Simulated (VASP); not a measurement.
# B2P2H2S9 in VASP: further runs

Runs on B2P2H2S9. Level: LDA. Tasks: single point.

Everything below comes from runs of VASP 6.6.1. Logs are shortened: lines on timing, memory, paths and dates and some standing lists are left out, and cuts for length are marked.

**1. The cell of the first run**

The cell holds a slab with vacuum, 15 atoms: a = 5.258 Å, b = 5.816 Å, c = 20.228 Å, α = 90.00°, β = 90.00°, γ = 90.00°.

**2. Single point, LDA**

Input file INCAR:

```
PREC = Accurate
ENCUT = 420
EDIFF = 1E-6
ISMEAR = -1
SIGMA = 0.02
LREAL = F
LASPH = T
NELM = 120
ALGO = Normal
ISIF = 2
LWAVE = F
LCHARG = F
NBANDS = 49
GGA_COMPAT = F
NELMDL = -8
```

Input file KPOINTS:

```
Automatic mesh
0
Gamma
  2 2 1
```

Input file POSCAR:

```
B2P2H2S9
1.0
    5.2582390000      0.0000000000      0.0000000000
    0.0000000000      5.8158870000      0.0000000000
    0.0000000000      0.0000000000     20.2281330000
B P S H
2 2 9 2
Direct
    0.4999962915      0.0000000000      0.0494360997
   -0.0363429658      0.4894696200      0.2464636751
    0.0000000000      0.0000000000      0.0494360997
    0.4666961696      0.5022965542      0.2620261593
    0.7464286047      0.8749482237      0.3914202067
    0.1794517138      0.6726231098      0.3112447402
    0.7417882679      0.2813844217      0.2913516537
    0.3732238112      0.0112106717      0.4057467884
    0.2123524625      0.3578130043      0.1961822181
    0.7349799049      0.1855950778      0.1003750569
    0.2650126782      0.8144071575      0.1003750569
    0.7341811584      0.6791741311      0.1967260152
    0.4040896582      0.2523948626      0.4748535122
    0.3433849241      0.1225436464      0.5285707781
    0.7166848065      0.7134251405      0.4312162670
```

Potentials or basis: VASP PAW LDA potentials, release 64 (B, P, S, H).

The run is started by

```bash
$ cat potpaw_LDA.64/B/POTCAR potpaw_LDA.64/P/POTCAR potpaw_LDA.64/S/POTCAR potpaw_LDA.64/H/POTCAR > POTCAR
$ mpirun -np 1 vasp_std > vasp.out
```

OUTCAR:

```text
PREC = Accurate
   ENCUT = 420
   EDIFF = 1E-6
   ISMEAR = -1
   LREAL = F
   LASPH = T
   NELM = 120
   ISIF = 2
   NELMDL = -8

 ion  position               nearest neighbor table
   1  0.500  0.000  0.049-  11 1.94  10 1.94
   2  0.964  0.489  0.246-   9 1.83   7 1.91  12 1.92   6 2.03
   3  0.000  0.000  0.049-  11 2.04  10 2.04
   4  0.467  0.502  0.262-   7 2.02   6 2.06   9 2.07  12 2.19
   5  0.746  0.875  0.391-  15 1.25   8 2.14
   6  0.179  0.673  0.311-   2 2.03   4 2.06
   7  0.742  0.281  0.291-   2 1.91   4 2.02
   8  0.373  0.011  0.406-  13 1.99   5 2.14
   9  0.212  0.358  0.196-   2 1.83   4 2.07
  10  0.735  0.186  0.100-   1 1.94   3 2.04
  11  0.265  0.814  0.100-   1 1.94   3 2.04
  12  0.734  0.679  0.197-   2 1.92   4 2.19
  13  0.404  0.252  0.475-  14 1.36   8 1.99
  14  0.343  0.123  0.529-  13 1.36
  15  0.717  0.713  0.431-   5 1.25

  LATTYP: Found a simple orthorhombic cell.
 ALAT       =     5.2582390000
 B/A-ratio  =     1.1060522354
 C/A-ratio  =     3.8469405822

  Lattice vectors:

 A1 = (   5.2582390000,   0.0000000000,   0.0000000000)
 A2 = (   0.0000000000,   5.8158870000,   0.0000000000)
 A3 = (   0.0000000000,   0.0000000000,  20.2281330000)

Analysis of symmetry for initial positions (statically):
=====================================================================
 Subroutine PRICEL returns:
 Original cell was already a primitive cell.

 Routine SETGRP: Setting up the symmetry group for a
 simple orthorhombic supercell.

 Subroutine GETGRP returns: Found  1 space group operations
 (whereof  1 operations were pure point group operations)
 out of a pool of  8 trial point group operations.

The static configuration has the point symmetry C_1 .

Analysis of symmetry for dynamics (positions and initial velocities):
=====================================================================
 Subroutine PRICEL returns:
 Original cell was already a primitive cell.

 Routine SETGRP: Setting up the symmetry group for a
 simple orthorhombic supercell.

 Subroutine GETGRP returns: Found  1 space group operations
 (whereof  1 operations were pure point group operations)
 out of a pool of  8 trial point group operations.

The dynamic configuration has the point symmetry C_1 .

 Subroutine INISYM returns: Found  1 space group operations
 (whereof  1 operations are pure point group operations),
 and found     1 'primitive' translations

----------------------------------------------------------------------------------------

                                     Primitive cell

  volume of cell :     618.6031

  direct lattice vectors                    reciprocal lattice vectors
     5.258239000  0.000000000  0.000000000     0.190177738  0.000000000  0.000000000
     0.000000000  5.815887000  0.000000000     0.000000000  0.171942818  0.000000000
     0.000000000  0.000000000 20.228133000     0.000000000  0.000000000  0.049436100

  length of vectors
     5.258239000  5.815887000 20.228133000     0.190177738  0.171942818  0.049436100

  position of ions in fractional coordinates (direct lattice)
     0.499996291  0.000000000  0.049436100
     0.963657034  0.489469620  0.246463675
     0.000000000  0.000000000  0.049436100
     0.466696170  0.502296554  0.262026159
     0.746428605  0.874948224  0.391420207
     0.179451714  0.672623110  0.311244740
     0.741788268  0.281384422  0.291351654
     0.373223811  0.011210672  0.405746788
     0.212352463  0.357813004  0.196182218
     0.734979905  0.185595078  0.100375057
     0.265012678  0.814407158  0.100375057
     0.734181158  0.679174131  0.196726015
     0.404089658  0.252394863  0.474853512
     0.343384924  0.122543646  0.528570778
     0.716684806  0.713425141  0.431216267

  ion indices of the primitive-cell ions
   primitive index   ion index
                 1           1
                 2           2
                 3           3
                 4           4
                 5           5
                 6           6
                 7           7
                 8           8
                 9           9
                10          10
                11          11
                12          12
                13          13
                14          14
                15          15

----------------------------------------------------------------------------------------

 KPOINTS: Automatic mesh

Automatic generation of k-mesh.
 Grid dimensions read from file:
 generate k-points for:    2    2    1

 Generating k-lattice:

  Cartesian coordinates                     Fractional coordinates (reciprocal lattice)
     0.095088869  0.000000000  0.000000000     0.500000000  0.000000000  0.000000000
     0.000000000  0.085971409  0.000000000     0.000000000  0.500000000  0.000000000
     0.000000000  0.000000000  0.049436100     0.000000000  0.000000000  1.000000000

  Length of vectors
     0.095088869  0.085971409  0.049436100

  Shift w.r.t. Gamma in fractional coordinates (k-lattice)
     0.000000000  0.000000000  0.000000000

 Subroutine IBZKPT returns following result:
 ===========================================

 Found      4 irreducible k-points:

 Following reciprocal coordinates:
            Coordinates               Weight
  0.000000  0.000000  0.000000      1.000000
  0.500000  0.000000  0.000000      1.000000
  0.000000  0.500000  0.000000      1.000000
  0.500000  0.500000  0.000000      1.000000
   k-points           NKPTS =      4   k-points in BZ     NKDIM =      4   number of bands    NBANDS=     49
   number of dos      NEDOS =    301   number of ions     NIONS =     15
   total plane-waves  NPLWV = 201600
   dimension x,y,z NGX =    36 NGY =   40 NGZ =  140
   dimension x,y,z NGXF=    72 NGYF=   80 NGZF=  280
   ions per type =               2   2   9   2
   NGX,Y,Z   is equivalent  to a cutoff of  11.38, 11.43, 11.51 a.u.
   NGXF,Y,Z  is equivalent  to a cutoff of  22.76, 22.87, 23.01 a.u.
 SYSTEM =  unknown system
   PREC   = accura    normal or accurate (medium, high low for compatibility)
   ISTART =      0    job   : 0-new  1-cont  2-samecut
   ICHARG =      2    charge: 1-file 2-atom 10-const
   ISPIN  =      1    spin polarized calculation?
   LNONCOLLINEAR =      F non collinear calculations
   LSORBIT =      F    spin-orbit coupling
   LASPH  =      T    aspherical Exc in radial PAW
   ENCUT  =  420.0 eV  30.87 Ry    5.56 a.u.   8.79  9.72 33.80*2*pi/ulx,y,z
   NELM   =    120;   NELMIN=  2; NELMDL= -8     # of ELM steps
   EDIFF  = 0.1E-05   stopping-criterion for ELM
   LREAL  =      F    real-space projection
[... 7 lines left out ...]
   TEBEG  =    0.0;   TEEND  =   0.0 temperature during run
   PSTRESS=    0.0 pullay stress
   NELECT =      72.0000    total number of electrons
   NUPDOWN=      -1.0000    fix difference up-down
   EMIN   =  10.00;   EMAX   =-10.00  energy-range for DOS
   EFERMI =   0.00;   METHOD = LEGACY
   ISMEAR =    -1;   SIGMA  =   0.02  broadening in eV -4-tet -1-fermi 0-gaus
   EFERMI_NEDOS =   21; number of points for ismear=-14 and -15
   IALGO  =     38    algorithm
   IMIX   =      4    mixing-type and parameters
     AMIX     =   0.40;   BMIX     =  1.00
     AMIX_MAG =   1.60;   BMIX_MAG =  1.00
  volume/ion in A,a.u.               =      41.24       278.30
  Fermi-wavevector in a.u.,A,eV,Ry     =   0.799309  1.510476  8.692703  0.638896
  Thomas-Fermi vector in A             =   1.906388
   LORBIT       =      0    0 simple, 1 ext, 2 COOP (PROOUT), +10 PAW based schemes
   GGA     = CA    functional components
   LHFCALC =     F    Hartree Fock is set to
   AEXX    =    0.0000 exact exchange contribution
   IVDW    =     0    specifies the selected vdW correction
   LEPSILON=     F    determine dielectric tensor
   LRPA    =     F    only Hartree local field effects (RPA)
 non-spin polarized calculation
  energy-cutoff  :      420.00
  volume of cell :      618.60
 maximum number of plane-waves:     12138
 NGX is ok and might be reduce to    36
   NGX = 17   NGY = 19   NGZ = 67

 number of electron      71.9999994 magnetization

 Free energy of the ion-electron system (eV)
  ---------------------------------------------------
  ext. energy  EPLUGINS =         0.00000000
  ---------------------------------------------------
  free energy    TOTEN  =       -72.97397739 eV

  energy without entropy =      -72.95803535  energy(sigma->0) =      -72.96600637

 E-fermi :  -0.8657     XC(G=0):  -4.9595

 val. band max:       -0.8752688938   @ k =   0.0000   0.5000   0.0000
 cond. band min:      -0.8477082929   @ k =   0.0000   0.0000   0.0000
 fundamental gap:      0.0275606009
 Fermi energy:        -0.8656839314

 k-point     1 :       0.0000    0.0000    0.0000
  band No.  band energies     occupation
      1     -18.0452      2.00000
      2     -17.5729      2.00000
      3     -16.4302      2.00000
      4     -15.4202      2.00000
      5     -15.2350      2.00000
      6     -14.6464      2.00000
[... 40 lines left out ...]
     47       2.9995      0.00000
     48       3.3458      0.00000

 k-point     2 :       0.5000    0.0000    0.0000
  band No.  band energies     occupation
      1     -17.5937      2.00000
      2     -17.4009      2.00000
      3     -16.4987      2.00000
      4     -15.9762      2.00000
      5     -15.4153      2.00000
      6     -15.3343      2.00000
[... 40 lines left out ...]
     47       2.9139      0.00000
     48       3.4240      0.00000

 k-point     3 :       0.0000    0.5000    0.0000
  band No.  band energies     occupation
      1     -17.9961      2.00000
      2     -17.5837      2.00000
      3     -16.4121      2.00000
      4     -15.5144      2.00000
      5     -15.1771      2.00000
      6     -14.7324      2.00000
[... 40 lines left out ...]
     47       3.1440      0.00000
     48       3.4174      0.00000

 k-point     4 :       0.5000    0.5000    0.0000
  band No.  band energies     occupation
      1     -17.5245      2.00000
      2     -17.4426      2.00000
      3     -16.4517      2.00000
      4     -15.9827      2.00000
      5     -15.4591      2.00000
      6     -15.3223      2.00000
[... 40 lines left out ...]
     47       2.9393      0.00000
     48       3.4143      0.00000
 [bands above 48 left out]

------------------------ aborting loop because EDIFF is reached ----------------------------------------

  FORCE on cell =-STRESS in cart. coord.  units (eV):
  Direction    XX          YY          ZZ          XY          YZ          ZX
  --------------------------------------------------------------------------------------
  -------------------------------------------------------------------------------------
  Total       -9.4009367      1.4817010      1.9089354     -3.1314484     -0.4811398      0.4825716
  in kB      -24.3483553      3.8375945      4.9441282     -8.1104278     -1.2461485      1.2498568
  external PRESSURE =      -5.1888775 kB  Pullay stress =       0.0000000 kB

 VOLUME and BASIS-vectors are now :
 -----------------------------------------------------------------------------
  energy-cutoff  :      420.00
  volume of cell :      618.60
      direct lattice vectors                 reciprocal lattice vectors
     5.258239000  0.000000000  0.000000000     0.190177738  0.000000000  0.000000000
     0.000000000  5.815887000  0.000000000     0.000000000  0.171942818  0.000000000
     0.000000000  0.000000000 20.228133000     0.000000000  0.000000000  0.049436100

 POSITION                                       TOTAL-FORCE (eV/Angst)
 -----------------------------------------------------------------------------------
      2.62910      0.00000      1.00000         0.144686      0.005277      2.171715
      5.06714      2.84670      4.98550        -0.362036      1.016630      0.486653
      0.00000      0.00000      1.00000        -0.094432     -0.038689     -3.125540
      2.45400      2.92130      5.30030         0.128556      0.749461     -2.040634
      3.92490      5.08860      7.91770        -0.360797      2.724679     -2.231758
      0.94360      3.91190      6.29590         0.119048     -0.621118     -0.215166
      3.90050      1.63650      5.89350         0.102127     -0.058628      0.590524
      1.96250      0.06520      8.20750         0.775557     -0.413752     -0.419333
      1.11660      2.08100      3.96840         0.461677     -0.950799     -0.425925
      3.86470      1.07940      2.03040        -1.517734     -0.618425      0.559293
      1.39350      4.73650      2.03040         1.439866      0.704682      0.565683
      3.86050      3.95000      3.97940        -0.464364     -0.307091      1.313060
      2.12480      1.46790      9.60540        -0.040188      0.535046      0.429783
      1.80560      0.71270     10.69200         0.076756      0.031469      0.049814
      3.76850      4.14920      8.72270        -0.408722     -2.758742      2.291831
 -----------------------------------------------------------------------------------
    total drift:                                0.000013      0.000107      0.000033

  FREE ENERGIE OF THE ION-ELECTRON SYSTEM (eV)
  ---------------------------------------------------
  free  energy   TOTEN  =       -72.9739773875 eV

  energy  without entropy=      -72.9580353460  energy(sigma->0) =      -72.96600637
```

It took 5.5 min on 1 thread of Intel Xeon (Emerald Rapids), shared host; peak memory 0.4 GiB.

What came out:

- Free energy: -72.9740 eV
- Largest force: 3.610 eV/Å
- Band gap on the k mesh: 0.03 eV (least direct gap 0.05 eV)

Forces in eV/Å, atoms in the order of the input:
```
B    0.145  0.005  2.172
B   -0.362  1.017  0.487
P   -0.094 -0.039 -3.126
P    0.129  0.749 -2.041
S   -0.361  2.725 -2.232
S    0.119 -0.621 -0.215
S    0.102 -0.059  0.591
S    0.776 -0.414 -0.419
S    0.462 -0.951 -0.426
S   -1.518 -0.618  0.559
S    1.440  0.705  0.566
S   -0.464 -0.307  1.313
S   -0.040  0.535  0.430
H    0.077  0.031  0.050
H   -0.409 -2.759  2.292
```

Caveat: the k points lie up to 0.60 Å⁻¹ apart; there is no dipole correction, which matters where the two faces differ; semilocal functionals underestimate gaps, and a narrow one can read as zero.

**3. Single point, LDA**

Input file INCAR:

```
PREC     = Accurate       # precision mode
ENCUT    = 420            # plane-wave cutoff, eV
EDIFF    = 1E-6           # SCF threshold, eV
ISMEAR   = -1             # smearing method
SIGMA    = 0.02           # smearing width, eV
LREAL    = False          # projectors in reciprocal space
LASPH    = True           # aspherical terms in the spheres
NELM     = 120            # most SCF steps
ALGO     = Normal         # electronic algorithm
ISIF     = 2              # what is computed and relaxed
LWAVE    = False          # write WAVECAR
LCHARG   = False          # write CHGCAR
NBANDS   = 49             # bands
GGA_COMPAT= False        
NELMDL   = -8
```

Input file KPOINTS:

```
regular mesh
0
Gamma
  2 2 1
```

Input file POSCAR:

```
B2P2H2S9
1.0
    5.2582390000      0.0000000000      0.0000000000
    0.0000000000      5.8158870000      0.0000000000
    0.0000000000      0.0000000000     20.2281330000
B P S H
2 2 9 2
Direct
    0.4999962915      0.0000000000      0.0494360997
   -0.0379404588      0.5043942566      0.2515803114
    0.0000000000      0.0000000000      0.0494360997
    0.4721162351      0.5005771261      0.2485548221
    0.7048937867      0.8641330205      0.3928044175
    0.1721108531      0.6677743223      0.3062961866
    0.7426821033      0.2752976459      0.2965572750
    0.3667577681      0.0045736790      0.4074276158
    0.2067802548      0.3251954517      0.1941306200
    0.7349799049      0.1855950778      0.1003750569
    0.2650126782      0.8144071575      0.1003750569
    0.7182252461      0.6758900233      0.1967260152
    0.4303341860      0.2845481695      0.4736225533
    0.3731857757      0.1655121566      0.5297424137
    0.6583382764      0.6727434697      0.4251702320
```

Potentials or basis: VASP PAW LDA potentials, release 64 (B, P, S, H).

The run is started by

```bash
$ cat potpaw_LDA.64/B/POTCAR potpaw_LDA.64/P/POTCAR potpaw_LDA.64/S/POTCAR potpaw_LDA.64/H/POTCAR > POTCAR
$ mpirun -np 1 vasp_std > vasp.out
```

Run time: 5.9 min. Hardware: 1 thread of Intel Xeon 8481C, shared host; peak memory 0.41 GiB.

Results (log left out):

* Free energy: -73.1310 eV
* Largest force: 3.108 eV/Å
* Band gap on the k mesh: 0.03 eV (least direct gap 0.04 eV)

Forces on the atoms (eV/Å):
```
B    0.056 -0.005  2.139
B   -0.207 -1.562 -0.798
P   -0.054  0.009 -3.107
P   -1.247 -1.665  1.814
S    0.908  0.396 -0.901
S    1.488  0.030 -0.251
S   -0.813  1.830 -0.965
S   -0.596  1.461  0.592
S   -0.638  0.454  0.369
S   -1.498 -0.672  0.561
S    1.449  0.670  0.534
S    1.408  0.890 -0.305
S   -0.283 -0.804 -0.425
H    0.097  0.141 -0.064
H   -0.070 -1.172  0.809
```

Levels at points of the mesh, in eV from the valence-band top:
| k point | band 32 | band 33 | band 34 | band 35 | band 36 | band 37 | band 38 | band 39 | band 40 | band 41 |
| --- | --- | --- | --- | --- | --- | --- | --- | --- | --- | --- |
| (0.00, 0.00, 0.00) | -1.69 | -1.38 | -1.23 | -1.05 | -0.07 | 0.03 | 1.30 | 2.08 | 2.30 | 2.73 |
| (0.50, 0.00, 0.00) | -1.63 | -1.48 | -1.39 | -1.21 | -0.78 | 0.59 | 0.74 | 1.24 | 1.90 | 2.28 |
| (0.00, 0.50, 0.00) | -1.53 | -1.31 | -1.13 | -0.89 | 0.00 | 0.04 | 1.35 | 2.09 | 2.49 | 3.00 |
| (0.50, 0.50, 0.00) | -1.69 | -1.55 | -1.33 | -1.27 | -0.74 | 0.73 | 0.86 | 1.02 | 1.95 | 2.25 |

Caveat: the k points lie up to 0.60 Å⁻¹ apart; there is no dipole correction, which matters where the two faces differ; semilocal functionals underestimate gaps, and a narrow one can read as zero.
